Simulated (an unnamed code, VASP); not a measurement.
**Two plane-wave programs on Ge**

```xyz
2
Lattice="-2.5875 2.5875 1.4326 2.5875 -2.5875 1.4326 2.5875 2.5875 -1.4326" Properties=species:S:1:pos:R:3 pbc="T T T"
Ge    2.5875    0.0000    0.7163
Ge    0.0000    0.0000    1.4326
```

Alike in both runs: functional BLYP; dispersion D3(BJ); k mesh 13 × 13 × 13; no spin polarisation.

The unnamed code relaxed the structure, and its values are those at the end. VASP's run is a single point on that final structure, the one shown.

```csv
,VASP,unnamed code
version,VASP 6.6.1,unnamed code
potentials or method,"VASP PAW PBE potentials, release 64 (Ge_d), cutoff 520 eV","plane waves, PAW"
occupations,"fermi-dirac, width 0.1 eV",fermi-dirac
valence electrons in the cell,28,28
```

```tsv
	VASP	unnamed code	unnamed code less VASP
pressure (GPa)	0.0	0.0	+0.01
```

VASP's potentials were made for PBE, not for BLYP.
